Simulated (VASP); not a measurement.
A run of VASP 6.6.1:

File INCAR:

```
SYSTEM = LiAsRu
PREC = Accurate
ENCUT = 520
EDIFF = 1E-6
ISMEAR = -1
SIGMA = 0.1
LREAL = .FALSE.
LASPH = .TRUE.
NELM = 100
ALGO = Normal
ISIF = 2
LWAVE = .FALSE.
LCHARG = .FALSE.
GGA = PE
NBANDS = 31
```

KPOINTS

```
Automatic mesh
0
G
  3 3 3
  0 0 0
```

Contents of POSCAR:

```
LiAsRu
1.0
    4.5764420000     -0.0783840000      0.2085860000
   -0.0726280000      4.4130580000     -0.1043250000
    0.0062120000      0.4433980000      4.7589350000
As Ru Li
2 2 2
Direct
    0.2074589911      0.1641320618      0.3864364687
    0.4012296250      0.6783411272      0.2579606688
    0.7851104833      0.4215322317      0.5979479221
    0.4994769627      0.8840499227      0.7442735836
    0.9122759181      0.4748390669      0.0672544595
    0.0179483945      0.0171390420      0.9254648880
```

Potentials or basis: VASP PAW PBE potentials, release 64 (As, Ru_pv, Li_sv).

The run is started by

```console
$ cat potpaw_PBE.64/As/POTCAR potpaw_PBE.64/Ru_pv/POTCAR potpaw_PBE.64/Li_sv/POTCAR > POTCAR
$ mpirun -np 1 vasp_std > vasp.out
```

Hardware: 1 thread of Intel(R) Xeon(R) Platinum 8259CL CPU @ 2.50GHz (Skylake/Cascade Lake), with other jobs on the host.

Problem. Estimate the wall time of this run.

Solution. It took 36 s on 1 thread of Intel(R) Xeon(R) Platinum 8259CL CPU @ 2.50GHz (Skylake/Cascade Lake), with other jobs on the host, peak memory 0.21 GiB. Counts: scf iterations 14, k points 14.
